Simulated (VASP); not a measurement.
Here is a VASP 6.6.1 calculation.

Contents of INCAR:

```
PREC     = Accurate       # precision mode
ENCUT    = 500            # plane-wave cutoff, eV
EDIFF    = 1E-7           # SCF threshold, eV
ISMEAR   = 0              # smearing method
SIGMA    = 0.1            # smearing width, eV
LREAL    = False          # projectors in reciprocal space
LASPH    = True           # aspherical terms in the spheres
NELM     = 200            # most SCF steps
ALGO     = Normal         # electronic algorithm
ISIF     = 3              # what is computed and relaxed
LWAVE    = False          # write WAVECAR
LCHARG   = False          # write CHGCAR
GGA      = PE             # functional
IBRION   = 2              # ionic algorithm
NSW      = 100            # ionic steps
EDIFFG   = -0.01          # ionic threshold
GGA_COMPAT= False        
NELMIN   = 4            
LMAXMIX  = 6              # l up to which the mixer works
```

File KPOINTS:

```
regular mesh
0
Gamma
  8 8 4
```

Contents of POSCAR:

```
Nd3Si2I
1.0
    4.3784886258      0.0000000000      0.0000000000
    0.0000000000      4.3784886258      0.0000000000
    0.0000000000      0.0000000000      8.6156814301
Nd Si I
3 2 1
Direct
    0.5000000000      0.5000000000      0.0000000000
    0.0000000000      0.5000000000      0.3525976602
    0.5000000000      0.0000000000      0.6474023398
    0.0000000000      0.5000000000      0.7009507376
    0.5000000000      0.0000000000      0.2990492624
    0.0000000000      0.0000000000      0.0000000000
```

Potentials or basis: VASP PAW PBE potentials, release 64 (Nd_3, Si, I), 4f in core.

Command:

```sh
$ cat potpaw_PBE.64/Nd_3/POTCAR potpaw_PBE.64/Si/POTCAR potpaw_PBE.64/I/POTCAR > POTCAR
$ mpirun -np 1 vasp_std > vasp.out
```

**Question.** Estimate the space group after relaxing (to 0.1 Å).

**Answer.** P-4m2 (No. 115).

**Question.** Estimate the relaxed volume.

**Answer.** 27.66 Å³/atom.

**Question.** Estimate the band gap on the k mesh.

**Answer.** Zero (bands 24 and 25 overlap by 0.79 eV).

**Question.** What does it give for the relaxed cell?

**Answer.** a = 4.383 Å, b = 4.383 Å, c = 8.641 Å, α = 90.00°, β = 90.00°, γ = 90.00°.

Forces on the atoms (eV/Å):
```
Nd   0.000  0.000  0.000
Nd   0.000  0.000  0.002
Nd   0.000  0.000 -0.002
Si   0.000  0.000  0.008
Si   0.000  0.000 -0.008
I    0.000  0.000  0.000
```

Caveat: spin-orbit coupling is left out, which moves the levels of the heavy elements; the 4f electrons are frozen in the core, so they carry no moment and show no levels; the run has no spin polarisation. Spin polarisation is off, so any magnetic state and its effect on volume and gap are missing.

The PBE cell relaxation behind this (6 atoms in its input) needed 13 min (wall time) on one MPI rank of Intel Xeon Platinum 8259CL (Skylake/Cascade Lake). The host was shared with other jobs.
